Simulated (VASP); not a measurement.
# InAs (F-43m) in VASP: further runs, part 2 of 2

VASP 6.6.1.

### Step 4. Relaxation of cell and atoms, PBEsol+D3(BJ), target pressure 25 GPa, at which the enthalpy is minimised

This run uses another cell than the first one, of 21.56 Å³/atom.

INCAR

```
SYSTEM = InAs
PREC = Accurate
ENCUT = 500
EDIFF = 1E-7
ISMEAR = 0
SIGMA = 0.02
LREAL = .FALSE.
LASPH = .TRUE.
NELM = 120
ALGO = Normal
ISIF = 3
LWAVE = .FALSE.
LCHARG = .FALSE.
GGA = PS
IVDW = 12
IBRION = 2
NSW = 70
EDIFFG = -0.004
PSTRESS = 250.0
GGA_COMPAT = .FALSE.
NELMIN = 4
```

KPOINTS

```
Automatic mesh
0
G
  10 10 10
  0 0 0
```

POSCAR

```
InAs
1.0
    0.0000000000      2.7830566722      2.7830566722
    2.7830566722      0.0000000000      2.7830566722
    2.7830566722      2.7830566722      0.0000000000
In As
1 1
Direct
    0.0000000000      0.0000000000      0.0000000000
    0.2500000000      0.2500000000      0.2500000000
```

Potentials or basis: VASP PAW PBE potentials, release 64 (In_d, As).

On the command line:

```bash
$ cat potpaw_PBE.64/In_d/POTCAR potpaw_PBE.64/As/POTCAR > POTCAR
$ mpirun -np 1 vasp_std > vasp.out
```

OUTCAR:

```text
SYSTEM = InAs
   PREC = Accurate
   ENCUT = 500
   EDIFF = 1E-7
   ISMEAR = 0
   LREAL = .FALSE.
   LASPH = .TRUE.
   NELM = 120
   ISIF = 3
   GGA = PS
   IVDW = 12
   IBRION = 2
   NSW = 70
   EDIFFG = -0.004
   PSTRESS = 250.0
   NELMIN = 4
 IVDW          = 12

 ion  position               nearest neighbor table
   1  0.000  0.000  0.000-   2 2.41   2 2.41   2 2.41   2 2.41
   2  0.250  0.250  0.250-   1 2.41   1 2.41   1 2.41   1 2.41

  LATTYP: Found a face centered cubic cell.
 ALAT       =     5.5661133444

  Lattice vectors:

 A1 = (   0.0000000000,   2.7830566722,   2.7830566722)
 A2 = (   2.7830566722,   0.0000000000,   2.7830566722)
 A3 = (   2.7830566722,   2.7830566722,   0.0000000000)

Analysis of symmetry for initial positions (statically):
=====================================================================
 Subroutine PRICEL returns:
 Original cell was already a primitive cell.

 Routine SETGRP: Setting up the symmetry group for a
 face centered cubic supercell.

 Subroutine GETGRP returns: Found 24 space group operations
 (whereof 24 operations were pure point group operations)
 out of a pool of 48 trial point group operations.

The static configuration has the point symmetry T_d .

Analysis of symmetry for dynamics (positions and initial velocities):
=====================================================================
 Subroutine PRICEL returns:
 Original cell was already a primitive cell.

 Routine SETGRP: Setting up the symmetry group for a
 face centered cubic supercell.

 Subroutine GETGRP returns: Found 24 space group operations
 (whereof 24 operations were pure point group operations)
 out of a pool of 48 trial point group operations.

The dynamic configuration has the point symmetry T_d .

 Subroutine INISYM returns: Found 24 space group operations
 (whereof 24 operations are pure point group operations),
 and found     1 'primitive' translations

----------------------------------------------------------------------------------------

                                     Primitive cell

  volume of cell :      43.1118

  direct lattice vectors                    reciprocal lattice vectors
     0.000000000  2.783056672  2.783056672    -0.179658576  0.179658576  0.179658576
     2.783056672  0.000000000  2.783056672     0.179658576 -0.179658576  0.179658576
[... 105 lines left out ...]
     AMIX_MAG =   1.60;   BMIX_MAG =  1.00
  volume/ion in A,a.u.               =      21.56       145.47
  Fermi-wavevector in a.u.,A,eV,Ry     =   1.223584  2.312238 20.370052  1.497157
  Thomas-Fermi vector in A             =   2.358689
   LORBIT       =      0    0 simple, 1 ext, 2 COOP (PROOUT), +10 PAW based schemes
   GGA     = PS    functional components
   LHFCALC =     F    Hartree Fock is set to
   AEXX    =    0.0000 exact exchange contribution
   IVDW    =    12    specifies the selected vdW correction
   LEPSILON=     F    determine dielectric tensor
   LRPA    =     F    only Hartree local field effects (RPA)
 conjugate gradient relaxation of ions
 non-spin polarized calculation
 Gauss-broadening in eV      SIGMA  =   0.02
  energy-cutoff  :      500.00
  volume of cell :       43.11
 maximum number of plane-waves:      1109
 NGX is ok and might be reduce to    30

--------------------------------------- Ionic step        1  -------------------------------------------

 number of electron      18.0000007 magnetization

 Free energy of the ion-electron system (eV)
  ---------------------------------------------------
  ext. energy  EPLUGINS =         0.00000000
  ---------------------------------------------------
  free energy    TOTEN  =        -7.57190206 eV

  energy without entropy =       -7.57190206  energy(sigma->0) =       -7.57190206

------------------------ aborting loop because EDIFF is reached ----------------------------------------

 Edisp (eV)   -0.80765

 E8    (eV) :    -0.5545
[... 75 lines left out ...]
--------------------------------------- Ionic step        3  -------------------------------------------

 number of electron      18.0000007 magnetization

 Free energy of the ion-electron system (eV)
  ---------------------------------------------------
  ext. energy  EPLUGINS =         0.00000000
  ---------------------------------------------------
  free energy    TOTEN  =        -7.58438830 eV

  energy without entropy =       -7.58438830  energy(sigma->0) =       -7.58438830

 E-fermi :   7.4441     XC(G=0): -10.4069

 val. band max:        7.2911616977   @ k =   0.0000   0.0000   0.0000
 cond. band min:       8.2132535778   @ k =   0.5000   0.5000   0.0000
 fundamental gap:      0.9220918801
 Fermi energy:         7.4441295328

 k-point     1 :       0.0000    0.0000    0.0000
  band No.  band energies     occupation
      1      -7.8528      2.00000
      2      -7.8528      2.00000
      3      -7.8528      2.00000
      4      -7.5796      2.00000
      5      -7.5796      2.00000
      6      -6.5491      2.00000
      7       7.2912      2.00000
      8       7.2912      2.00000
      9       7.2912      2.00000
     10       8.2350      0.00000
     11      11.1498      0.00000
     12      11.1498      0.00000
     13      11.1498      0.00000
[... 354 lines left out ...]
  band No.  band energies     occupation
      1      -8.2009      2.00000
      2      -7.7158      2.00000
      3      -7.7076      2.00000
      4      -7.6560      2.00000
      5      -7.5415      2.00000
      6      -4.2787      2.00000
      7       1.5130      2.00000
      8       4.1095      2.00000
      9       4.4852      2.00000
     10       8.8915      0.00000
     11      10.1162      0.00000
     12      14.8259      0.00000
     13      15.5543      0.00000

 [... further k-points ...]

------------------------ aborting loop because EDIFF is reached ----------------------------------------

 Edisp (eV)   -0.80632

 E8    (eV) :    -0.5536
[... 29 lines left out ...]
  energy  without entropy=       -8.3907126721  energy(sigma->0) =       -8.39071267

  enthalpy is  TOTEN    =        -1.6525474759 eV   P V=        6.7381651962

 reached required accuracy - stopping structural energy minimisation
```

OSZICAR:

```text
N       E                     dE             d eps       ncg     rms          rms(c)
DAV:   1     0.115833600321E+03    0.11583E+03   -0.85389E+03  1237   0.157E+03
DAV:   2    -0.164336202773E+00   -0.11600E+03   -0.11214E+03  1292   0.336E+02
DAV:   3    -0.781551803604E+01   -0.76512E+01   -0.75766E+01  1592   0.904E+01
[... 27 lines left out ...]
DAV:   4    -0.758439156995E+01    0.14189E-05   -0.52894E-05  1277   0.781E-02    0.543E-02
DAV:   5    -0.758438729376E+01    0.42762E-05   -0.76833E-06  1431   0.275E-02    0.220E-02
DAV:   6    -0.758438784716E+01   -0.55340E-06   -0.11968E-06  1878   0.134E-02    0.929E-03
DAV:   7    -0.758438835273E+01   -0.50557E-06   -0.24528E-07  1211   0.636E-03    0.167E-03
DAV:   8    -0.758438829609E+01    0.56640E-07   -0.32387E-08   661   0.339E-03
   3 F= -.16525475E+01 E0= -.16525475E+01  d E =-.606037E-04
```

Wall time 46 s (1 thread of Intel Xeon 8481C, shared host); peak memory 0.2 GiB.

Results:

* Free energy: -8.3907 eV
* Relaxed volume: 21.59 Å³/atom
* Relaxed cell: a = 3.938 Å, b = 3.938 Å, c = 3.938 Å, α = 60.00°, β = 60.00°, γ = 60.00°
* Space group after relaxing (to 0.1 Å): F-43m (No. 216)
* Energy change on relaxing (the run minimises the enthalpy): -5.6 meV/atom
* Ionic steps: 3
* Pressure after relaxing: 25.0 GPa
* Band gap on the k mesh: 0.92 eV (least direct gap 0.94 eV)
* Dispersion energy per atom: -0.403 eV

The path:
```
step  energy change (eV)  largest force (eV/Å)  pressure (GPa)  volume (Å³)
   1              0.0000                0.0000           25.28        43.11
   2             -0.0361                0.0000           24.41        43.34
   3             -0.0112                0.0000           25.01        43.18
```

Final structure:
```yaml
crystal:
  lattice:
    - [0.00000, 2.78459, 2.78459]
    - [2.78459, 0.00000, 2.78459]
    - [2.78459, 2.78459, 0.00000]
  atoms:
    - { symbol: In, position: [0.00000, 0.00000, 0.00000] }
    - { symbol: As, position: [0.25000, 0.25000, 0.25000] }
```

Caveat: the cell is relaxed towards a set pressure, so the run minimises the enthalpy, not the energy; the PAW data sets were made with another functional, which shifts forces and pressure a little; spin-orbit coupling is left out, which moves the levels of the heavy elements. A k mesh can miss the band edges.

### Step 5. Relaxation of cell and atoms, PBEsol+D3(BJ), target pressure 1e-06 GPa, at which the enthalpy is minimised

This run uses another cell than the first one, of 27.34 Å³/atom.

INCAR

```
SYSTEM = InAs
PREC = Accurate ; ENCUT = 500
EDIFF = 1E-7 ; ISMEAR = 0
SIGMA = 0.1 ; LREAL = .False.
LASPH = .True. ; NELM = 120
ALGO = Normal ; ISIF = 3
LWAVE = .False. ; LCHARG = .False.
GGA = PS ; IVDW = 12
IBRION = 2 ; NSW = 70
EDIFFG = -0.004 ; PSTRESS = 9.999999999999999e-06
GGA_COMPAT = .False. ; NELMIN = 4
```

KPOINTS

```
Automatic mesh
0
Gamma
  10 10 10
  0 0 0
```

POSCAR

```
InAs
1.0
    0.0000000000      3.0123726352      3.0123726352
    3.0123726352      0.0000000000      3.0123726352
    3.0123726352      3.0123726352      0.0000000000
In As
1 1
Direct
    0.0000000000      0.0000000000      0.0000000000
    0.2500000000      0.2500000000      0.2500000000
```

On the command line:

```bash
$ cat potpaw_PBE.64/In_d/POTCAR potpaw_PBE.64/As/POTCAR > POTCAR
$ mpirun -np 1 vasp_std > vasp.out
```

It took 42 s on 1 thread of Intel Xeon 8481C, shared host; peak memory 0.21 GiB.

It converged, with:

| Property | Result |
| --- | --- |
| Free energy | -9.1171 eV |
| Relaxed volume | 27.38 Å³/atom |
| Relaxed cell | a = 4.263 Å, b = 4.263 Å, c = 4.263 Å, α = 60.00°, β = 60.00°, γ = 60.00° |
| Space group after relaxing (to 0.1 Å) | F-43m (No. 216) |
| Energy change on relaxing (the run minimises the enthalpy) | -0.0 meV/atom |
| Ionic steps | 3 |
| Pressure after relaxing | 0.0 GPa |
| Band gap on the k mesh | zero (filled and empty bands touch) |
| Dispersion energy per atom | -0.319 eV |

Final structure:
```
CELL_PARAMETERS angstrom
0.00000 3.01408 3.01408
3.01408 0.00000 3.01408
3.01408 3.01408 0.00000
ATOMIC_POSITIONS crystal
In 0.00000 0.00000 0.00000
As 0.25000 0.25000 0.25000
```

Levels at points of the mesh, in eV from the Fermi level:
| k point | band 6 | band 7 | band 8 | band 9 | band 10 | band 11 | band 12 | band 13 |
| --- | --- | --- | --- | --- | --- | --- | --- | --- |
| (0.00, 0.00, 0.00) | -11.99 | -0.28 | -0.04 | -0.04 | -0.04 | 3.82 | 3.82 | 3.82 |
| (0.50, 0.00, 0.00) | -10.48 | -5.90 | -1.05 | -1.05 | 0.85 | 4.59 | 4.59 | 6.68 |
| (0.50, 0.50, 0.00) | -9.92 | -5.96 | -2.42 | -2.42 | 1.38 | 1.94 | 9.10 | 9.24 |

Caveat: the cell is relaxed towards a set pressure, so the run minimises the enthalpy, not the energy; semilocal functionals underestimate gaps, and a narrow one can read as zero; the PAW data sets were made with another functional, which shifts forces and pressure a little; spin-orbit coupling is left out, which moves the levels of the heavy elements.

### Step 6. Summary

```csv
task,cell,smearing,gap on the mesh (eV),pressure (GPa)
relaxation of cell and atoms,"relaxed to 18.75 GPa from a = 3.991 Å, angles 60.0°, 2 atoms",gaussian 0.02 eV,0.75,18.8
single point,"a = 3.991 Å, angles 60.0°, 2 atoms",gaussian 0.02 eV,0.76,19.0
relaxation of cell and atoms,"relaxed to 25 GPa from a = 3.936 Å, angles 60.0°, 2 atoms",gaussian 0.02 eV,0.92,25.0
relaxation of cell and atoms,"relaxed to 1e-06 GPa from a = 4.260 Å, angles 60.0°, 2 atoms",gaussian 0.1 eV,none,0.0
```

Alike in all rows: level PBEsol+D3(BJ); potentials or basis VASP PAW PBE potentials, release 64 (In_d, As); no spin polarisation; k mesh 10 × 10 × 10; cutoff (eV) 500.

Caveats: the PAW data sets were made with another functional, which shifts forces and pressure a little; spin-orbit coupling is left out, which moves the levels of the heavy elements; the cell is relaxed towards a set pressure, so the run minimises the enthalpy, not the energy (at least some runs); semilocal functionals underestimate gaps, and a narrow one can read as zero (at least some runs); the cell stands under pressure (at least some runs).

Total energies depend on the potentials used, so only differences within one code and one set of settings carry meaning.

The gap in the log of VASP goes by the Fermi energy; the results here count the filled bands.